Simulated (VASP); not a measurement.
# BaF2 (Fm-3m) in VASP: further runs

The runs below take BaF2 through single point, relaxation of cell and atoms, with PBE.

Everything below comes from runs of VASP 6.6.1. Logs are shortened: lines on timing, memory, paths and dates and some standing lists are left out, and cuts for length are marked.

### 1 The cell of the first run

The structure is cubic, space group Fm-3m (No. 225). The conventional cell has a = 6.246 Å, b = 6.246 Å, c = 6.246 Å, α = 90.00°, β = 90.00°, γ = 90.00°. Ba (site symmetry m-3m) has 8 F at 2.70 Å within 3.6 Å. Within 3.6 Å of F (site symmetry -43m) lie 4 Ba at 2.70 Å and 6 F at 3.12 Å.

### 2 Single point, PBE

INCAR reads:

```
  ALGO = Normal
  EDIFF = 1E-6
  ENCUT = 600
  GGA = PE
  GGA_COMPAT = False
  ISIF = 2
  ISMEAR = 0
  LASPH = True
  LCHARG = False
  LREAL = False
  LWAVE = False
  NBANDS = 19
  NELM = 120
  PREC = Accurate
  SIGMA = 0.02
```

KPOINTS reads:

```
k-points
0
Gamma
  6 6 6
```

POSCAR reads:

```
BaF2
1.0
    0.0000000000      3.1229145899      3.1229145899
    3.1229145899      0.0000000000      3.1229145899
    3.1229145899      3.1229145899      0.0000000000
Ba F
1 2
Direct
    0.0000000000      0.0000000000      0.0000000000
    0.7500000000      0.7500000000      0.7500000000
    0.2500000000      0.2500000000      0.2500000000
```

Potentials or basis: VASP PAW PBE potentials, release 64 (Ba_sv, F).

Command:

```sh
cat potpaw_PBE.64/Ba_sv/POTCAR potpaw_PBE.64/F/POTCAR > POTCAR
mpirun -np 1 vasp_std > vasp.out
```

OUTCAR:

```text
EDIFF = 1E-6
   ENCUT = 600
   GGA = PE
   ISIF = 2
   ISMEAR = 0
   LASPH = True
   LREAL = False
   NELM = 120
   PREC = Accurate

 ion  position               nearest neighbor table
   1  0.000  0.000  0.000-   2 2.70   2 2.70   2 2.70   3 2.70   3 2.70   3 2.70   3 2.70   2 2.70

   2  0.750  0.750  0.750-   1 2.70   1 2.70   1 2.70   1 2.70
   3  0.250  0.250  0.250-   1 2.70   1 2.70   1 2.70   1 2.70

  LATTYP: Found a face centered cubic cell.
 ALAT       =     6.2458291798

  Lattice vectors:

 A1 = (   0.0000000000,   3.1229145899,   3.1229145899)
 A2 = (   3.1229145899,   0.0000000000,   3.1229145899)
 A3 = (   3.1229145899,   3.1229145899,   0.0000000000)

Analysis of symmetry for initial positions (statically):
=====================================================================
 Subroutine PRICEL returns:
 Original cell was already a primitive cell.

 Routine SETGRP: Setting up the symmetry group for a
 face centered cubic supercell.

 Subroutine GETGRP returns: Found 48 space group operations
 (whereof 48 operations were pure point group operations)
 out of a pool of 48 trial point group operations.

The static configuration has the point symmetry O_h .

Analysis of symmetry for dynamics (positions and initial velocities):
=====================================================================
 Subroutine PRICEL returns:
 Original cell was already a primitive cell.

 Routine SETGRP: Setting up the symmetry group for a
 face centered cubic supercell.

 Subroutine GETGRP returns: Found 48 space group operations
 (whereof 48 operations were pure point group operations)
 out of a pool of 48 trial point group operations.

The dynamic configuration has the point symmetry O_h .

 Subroutine INISYM returns: Found 48 space group operations
 (whereof 48 operations are pure point group operations),
 and found     1 'primitive' translations

----------------------------------------------------------------------------------------

                                     Primitive cell

  volume of cell :      60.9130

  direct lattice vectors                    reciprocal lattice vectors
     0.000000000  3.122914590  3.122914590    -0.160106844  0.160106844  0.160106844
     3.122914590  0.000000000  3.122914590     0.160106844 -0.160106844  0.160106844
     3.122914590  3.122914590  0.000000000     0.160106844  0.160106844 -0.160106844

  length of vectors
     4.416468167  4.416468167  4.416468167     0.277313189  0.277313189  0.277313189

  position of ions in fractional coordinates (direct lattice)
     0.000000000  0.000000000  0.000000000
     0.750000000  0.750000000  0.750000000
     0.250000000  0.250000000  0.250000000

  ion indices of the primitive-cell ions
   primitive index   ion index
                 1           1
                 2           2
                 3           3

----------------------------------------------------------------------------------------

 KPOINTS: k-points

Automatic generation of k-mesh.
 Grid dimensions read from file:
 generate k-points for:    6    6    6

 Generating k-lattice:

  Cartesian coordinates                     Fractional coordinates (reciprocal lattice)
    -0.026684474  0.026684474  0.026684474     0.166666667  0.000000000  0.000000000
     0.026684474 -0.026684474  0.026684474     0.000000000  0.166666667  0.000000000
     0.026684474  0.026684474 -0.026684474     0.000000000  0.000000000  0.166666667

  Length of vectors
     0.046218865  0.046218865  0.046218865

  Shift w.r.t. Gamma in fractional coordinates (k-lattice)
     0.000000000  0.000000000  0.000000000

 Subroutine IBZKPT returns following result:
 ===========================================

 Found     16 irreducible k-points:

 Following reciprocal coordinates:
            Coordinates               Weight
  0.000000  0.000000  0.000000      1.000000
  0.166667  0.000000  0.000000      8.000000
  0.333333  0.000000  0.000000      8.000000
  0.500000  0.000000  0.000000      4.000000
  0.166667  0.166667  0.000000      6.000000
  0.333333  0.166667  0.000000     24.000000
[... 8 lines left out ...]
 -0.333333  0.333333  0.166667     24.000000
 -0.333333  0.500000  0.166667     12.000000
   k-points           NKPTS =     16   k-points in BZ     NKDIM =     16   number of bands    NBANDS=     19
   number of dos      NEDOS =    301   number of ions     NIONS =      3
   total plane-waves  NPLWV =  46656
   dimension x,y,z NGX =    36 NGY =   36 NGZ =   36
   dimension x,y,z NGXF=    72 NGYF=   72 NGZF=   72
   ions per type =               1   2
   NGX,Y,Z   is equivalent  to a cutoff of  13.55, 13.55, 13.55 a.u.
   NGXF,Y,Z  is equivalent  to a cutoff of  27.10, 27.10, 27.10 a.u.
 SYSTEM =  unknown system
   PREC   = accura    normal or accurate (medium, high low for compatibility)
   ISTART =      0    job   : 0-new  1-cont  2-samecut
   ICHARG =      2    charge: 1-file 2-atom 10-const
   ISPIN  =      1    spin polarized calculation?
   LNONCOLLINEAR =      F non collinear calculations
   LSORBIT =      F    spin-orbit coupling
   LASPH  =      T    aspherical Exc in radial PAW
   ENCUT  =  600.0 eV  44.10 Ry    6.64 a.u.   8.82  8.82  8.82*2*pi/ulx,y,z
   NELM   =    120;   NELMIN=  2; NELMDL= -5     # of ELM steps
   EDIFF  = 0.1E-05   stopping-criterion for ELM
   LREAL  =      F    real-space projection
   EDIFFG = 0.1E-04   stopping-criterion for IOM
   NSW    =      0    number of steps for IOM
   IBRION =     -1    ionic relax: 0-MD 1-quasi-New 2-CG
   NFREE  =      0    steps in history (QN), initial steepest desc. (CG)
   ISIF   =      2    stress and relaxation
   ISYM   =      2    0-nonsym 1-usesym 2-fastsym
   POTIM  = 0.5000    time-step for ionic-motion
   TEBEG  =    0.0;   TEEND  =   0.0 temperature during run
   PSTRESS=    0.0 pullay stress
   NELECT =      24.0000    total number of electrons
   NUPDOWN=      -1.0000    fix difference up-down
   EMIN   =  10.00;   EMAX   =-10.00  energy-range for DOS
   EFERMI =   0.00;   METHOD = LEGACY
   ISMEAR =     0;   SIGMA  =   0.02  broadening in eV -4-tet -1-fermi 0-gaus
   EFERMI_NEDOS =   21; number of points for ismear=-14 and -15
   IALGO  =     38    algorithm
   IMIX   =      4    mixing-type and parameters
     AMIX     =   0.40;   BMIX     =  1.00
     AMIX_MAG =   1.60;   BMIX_MAG =  1.00
  volume/ion in A,a.u.               =      20.30       137.02
  Fermi-wavevector in a.u.,A,eV,Ry     =   1.200167  2.267987 19.597854  1.440402
  Thomas-Fermi vector in A             =   2.336011
   LORBIT       =      0    0 simple, 1 ext, 2 COOP (PROOUT), +10 PAW based schemes
   GGA     = PE    functional components
   LHFCALC =     F    Hartree Fock is set to
   AEXX    =    0.0000 exact exchange contribution
   IVDW    =     0    specifies the selected vdW correction
   LEPSILON=     F    determine dielectric tensor
   LRPA    =     F    only Hartree local field effects (RPA)
 non-spin polarized calculation
 Gauss-broadening in eV      SIGMA  =   0.02
  energy-cutoff  :      600.00
  volume of cell :       60.91
 maximum number of plane-waves:      2085
   NGX = 17   NGY = 17   NGZ = 17

 number of electron      24.0000013 magnetization

 Free energy of the ion-electron system (eV)
  ---------------------------------------------------
  ext. energy  EPLUGINS =         0.00000000
  ---------------------------------------------------
  free energy    TOTEN  =       -17.12813798 eV

  energy without entropy =      -17.12813798  energy(sigma->0) =      -17.12813798

 E-fermi :  -1.9642     XC(G=0):  -8.6001

 val. band max:       -2.1699445637   @ k =  -0.1667   0.1667   0.0000
 cond. band min:       4.5073276359   @ k =   0.0000   0.0000   0.0000
 fundamental gap:      6.6772721996
 Fermi energy:        -1.9641624971

 k-point     1 :       0.0000    0.0000    0.0000
  band No.  band energies     occupation
      1     -25.3191      2.00000
      2     -21.0594      2.00000
      3     -21.0382      2.00000
      4     -10.1864      2.00000
      5     -10.1864      2.00000
      6     -10.1864      2.00000
[... 11 lines left out ...]
     18       9.0501      0.00000
     19      13.1369      0.00000

 k-point     2 :       0.1667    0.0000    0.0000
  band No.  band energies     occupation
      1     -25.2748      2.00000
      2     -21.0985      2.00000
      3     -21.0783      2.00000
      4     -10.2296      2.00000
      5     -10.2238      2.00000
      6     -10.2238      2.00000
[... 11 lines left out ...]
     18       9.0774      0.00000
     19      12.1010      0.00000

 k-point     3 :       0.3333    0.0000    0.0000
  band No.  band energies     occupation
      1     -25.1820      2.00000
      2     -21.2212      2.00000
      3     -21.1192      2.00000
      4     -10.3042      2.00000
      5     -10.2959      2.00000
      6     -10.2959      2.00000
[... 11 lines left out ...]
     18       9.1728      0.00000
     19      11.1607      0.00000

 k-point     4 :       0.5000    0.0000    0.0000
  band No.  band energies     occupation
      1     -25.1332      2.00000
      2     -21.2859      2.00000
      3     -21.1388      2.00000
      4     -10.3364      2.00000
      5     -10.3307      2.00000
      6     -10.3307      2.00000
[... 231 lines left out ...]
     18      10.0648      0.00000
     19      12.1121      0.00000

 k-point    15 :      -0.3333    0.3333    0.1667
  band No.  band energies     occupation
      1     -25.0848      2.00000
      2     -21.2720      2.00000
      3     -21.2350      2.00000
      4     -10.5030      2.00000
      5     -10.3028      2.00000
      6     -10.3022      2.00000
[... 11 lines left out ...]
     18      11.0515      0.00000
     19      11.6285      0.00000

 k-point    16 :      -0.3333    0.5000    0.1667
  band No.  band energies     occupation
      1     -25.0683      2.00000
      2     -21.3121      2.00000
      3     -21.2219      2.00000
      4     -10.5537      2.00000
      5     -10.4172      2.00000
      6     -10.1679      2.00000
[... 11 lines left out ...]
     18      12.0582      0.00000
     19      12.2850      0.00000

------------------------ aborting loop because EDIFF is reached ----------------------------------------

  FORCE on cell =-STRESS in cart. coord.  units (eV):
  Direction    XX          YY          ZZ          XY          YZ          ZX
  --------------------------------------------------------------------------------------
  -------------------------------------------------------------------------------------
  Total        0.3487658      0.3487658      0.3487658      0.0000000      0.0000000      0.0000000
  in kB        9.1734806      9.1734806      9.1734806      0.0000000      0.0000000      0.0000000
  external PRESSURE =       9.1734806 kB  Pullay stress =       0.0000000 kB

 VOLUME and BASIS-vectors are now :
 -----------------------------------------------------------------------------
  energy-cutoff  :      600.00
  volume of cell :       60.91
      direct lattice vectors                 reciprocal lattice vectors
     0.000000000  3.122914590  3.122914590    -0.160106844  0.160106844  0.160106844
     3.122914590  0.000000000  3.122914590     0.160106844 -0.160106844  0.160106844
     3.122914590  3.122914590  0.000000000     0.160106844  0.160106844 -0.160106844

 POSITION                                       TOTAL-FORCE (eV/Angst)
 -----------------------------------------------------------------------------------
      0.00000      0.00000      0.00000         0.000000      0.000000      0.000000
      4.68437      4.68437      4.68437         0.000000      0.000000      0.000000
      1.56146      1.56146      1.56146        -0.000000     -0.000000     -0.000000
 -----------------------------------------------------------------------------------
    total drift:                                0.000000      0.000000      0.000000

  FREE ENERGIE OF THE ION-ELECTRON SYSTEM (eV)
  ---------------------------------------------------
  free  energy   TOTEN  =       -17.1281379757 eV

  energy  without entropy=      -17.1281379757  energy(sigma->0) =      -17.12813798
```

Run time: 36 s. Hardware: 1 thread of Intel Xeon 8259CL, shared host; peak memory 0.21 GiB.

What came out:

```yaml
Free_energy: -17.1281 eV
Pressure: 0.9 GPa
Band_gap_on_the_k_mesh: 6.68 eV (least direct gap 6.73 eV)
```

Levels at points of the mesh, in eV from the valence-band top:
```csv
k point,band 10,band 11,band 12,band 13,band 14,band 15
"(0.00, 0.00, 0.00)",-0.06,-0.06,-0.06,6.68,9.11,9.11
"(0.50, 0.00, 0.00)",-0.34,-0.16,-0.16,8.98,9.09,9.09
"(0.50, 0.50, 0.00)",-0.32,-0.32,-0.10,7.21,8.90,10.54
```

Caveat: spin-orbit coupling is left out, which moves the levels of the heavy elements. A k mesh can miss the band edges.

### 3 Relaxation of cell and atoms, PBE

This run uses another cell than the first one, of 20.24 Å³/atom.

INCAR reads:

```
PREC     = Accurate       # precision mode
ENCUT    = 600            # plane-wave cutoff, eV
EDIFF    = 1E-7           # SCF threshold, eV
ISMEAR   = 0              # smearing method
SIGMA    = 0.02           # smearing width, eV
LREAL    = F              # projectors in reciprocal space
LASPH    = T              # aspherical terms in the spheres
NELM     = 120            # most SCF steps
ALGO     = Normal         # electronic algorithm
ISIF     = 3              # what is computed and relaxed
LWAVE    = F              # write WAVECAR
LCHARG   = F              # write CHGCAR
GGA      = PE             # functional
IBRION   = 2              # ionic algorithm
NSW      = 80             # ionic steps
EDIFFG   = -0.01          # ionic threshold
GGA_COMPAT= F            
NELMIN   = 4
```

KPOINTS reads:

```
Automatic mesh
0
Gamma
  6 6 6
```

POSCAR reads:

```
BaF2
1.0
    0.0000000000      3.1198107124      3.1198107124
    3.1198107124      0.0000000000      3.1198107124
    3.1198107124      3.1198107124      0.0000000000
Ba F
1 2
Direct
    0.0000000000      0.0000000000      0.0000000000
    0.7500000000      0.7500000000      0.7500000000
    0.2500000000      0.2500000000      0.2500000000
```

Potentials or basis: VASP PAW PBE potentials, release 64 (Ba_sv, F).

Command:

```sh
cat potpaw_PBE.64/Ba_sv/POTCAR potpaw_PBE.64/F/POTCAR > POTCAR
mpirun -np 1 vasp_std > vasp.out
```

OUTCAR:

```text
PREC = Accurate
   ENCUT = 600
   EDIFF = 1E-7
   ISMEAR = 0
   LREAL = F
   LASPH = T
   NELM = 120
   ISIF = 3
   GGA = PE
   IBRION = 2
   NSW = 80
   EDIFFG = -0.01
   NELMIN = 4

 ion  position               nearest neighbor table
   1  0.000  0.000  0.000-   2 2.70   2 2.70   2 2.70   2 2.70   3 2.70   3 2.70   3 2.70   3 2.70

   2  0.750  0.750  0.750-   1 2.70   1 2.70   1 2.70   1 2.70
   3  0.250  0.250  0.250-   1 2.70   1 2.70   1 2.70   1 2.70

  LATTYP: Found a face centered cubic cell.
 ALAT       =     6.2396214248

  Lattice vectors:

 A1 = (   0.0000000000,   3.1198107124,   3.1198107124)
 A2 = (   3.1198107124,   0.0000000000,   3.1198107124)
 A3 = (   3.1198107124,   3.1198107124,   0.0000000000)

Analysis of symmetry for initial positions (statically):
=====================================================================
 Subroutine PRICEL returns:
 Original cell was already a primitive cell.

 Routine SETGRP: Setting up the symmetry group for a
 face centered cubic supercell.

 Subroutine GETGRP returns: Found 48 space group operations
[... 205 lines left out ...]

 E-fermi :  -2.1048     XC(G=0):  -8.5235

 val. band max:       -2.2326702736   @ k =  -0.1667   0.1667   0.0000
 cond. band min:       4.3685927224   @ k =   0.0000   0.0000   0.0000
 fundamental gap:      6.6012629961
 Fermi energy:        -2.1048437376

 k-point     1 :       0.0000    0.0000    0.0000
  band No.  band energies     occupation
      1     -25.4339      2.00000
      2     -21.0999      2.00000
      3     -21.0966      2.00000
      4     -10.3211      2.00000
      5     -10.3211      2.00000
      6     -10.3211      2.00000
[... 281 lines left out ...]
      3     -21.2542      2.00000
      4     -10.6631      2.00000
      5     -10.5369      2.00000
      6     -10.3061      2.00000
[... 8 lines left out ...]
     15       7.5832      0.00000
     16       8.0429      0.00000

------------------------ aborting loop because EDIFF is reached ----------------------------------------

  FORCE on cell =-STRESS in cart. coord.  units (eV):
  Direction    XX          YY          ZZ          XY          YZ          ZX
  --------------------------------------------------------------------------------------
  -------------------------------------------------------------------------------------
  Total       -0.0060785     -0.0060785     -0.0060785      0.0000000     -0.0000000      0.0000000
  in kB       -0.1571943     -0.1571943     -0.1571943      0.0000000     -0.0000000      0.0000000
  external PRESSURE =      -0.1571943 kB  Pullay stress =       0.0000000 kB

 VOLUME and BASIS-vectors are now :
 -----------------------------------------------------------------------------
  energy-cutoff  :      600.00
  volume of cell :       61.95
      direct lattice vectors                 reciprocal lattice vectors
     0.000000000  3.140603168  3.140603168    -0.159205087  0.159205087  0.159205087
     3.140603168 -0.000000000  3.140603168     0.159205087 -0.159205087  0.159205087
     3.140603168  3.140603168  0.000000000     0.159205087  0.159205087 -0.159205087

 POSITION                                       TOTAL-FORCE (eV/Angst)
 -----------------------------------------------------------------------------------
      6.28121      6.28121      6.28121        -0.000000     -0.000000     -0.000000
      4.71090      4.71090      4.71090         0.000000     -0.000000      0.000000
      1.57030      1.57030      1.57030        -0.000000      0.000000     -0.000000
 -----------------------------------------------------------------------------------
    total drift:                                0.000000      0.000000      0.000000

  FREE ENERGIE OF THE ION-ELECTRON SYSTEM (eV)
  ---------------------------------------------------
  free  energy   TOTEN  =       -17.1308470898 eV

  energy  without entropy=      -17.1308470898  energy(sigma->0) =      -17.13084709

 reached required accuracy - stopping structural energy minimisation
```

Wall time 69 s (1 thread of Intel Xeon 8259CL, shared host); peak memory 0.21 GiB.

Results:

| Property | Result |
| --- | --- |
| Free energy | -17.1308 eV |
| Relaxed volume | 20.65 Å³/atom |
| Relaxed cell | a = 4.441 Å, b = 4.441 Å, c = 4.441 Å, α = 60.00°, β = 60.00°, γ = 60.00° |
| Space group after relaxing (to 0.1 Å) | Fm-3m (No. 225) |
| Energy gained by relaxing | 1.3 meV/atom |
| Ionic steps | 2 |
| Pressure after relaxing | 0.0 GPa |
| Band gap on the k mesh | 6.60 eV (least direct gap 6.65 eV) |

The path:
```csv
step,energy change (eV),largest force (eV/Å),pressure (GPa),volume (Å³)
1,0.0000,0.0000,1.09,60.73
2,-0.0040,0.0000,-0.02,61.95
```

Final structure:
```
CELL_PARAMETERS angstrom
0.00000 3.14060 3.14060
3.14060 0.00000 3.14060
3.14060 3.14060 0.00000
ATOMIC_POSITIONS crystal
Ba 0.00000 0.00000 0.00000
F 0.75000 0.75000 0.75000
F 0.25000 0.25000 0.25000
```

Caveat: spin-orbit coupling is left out, which moves the levels of the heavy elements. A k mesh can miss the band edges.
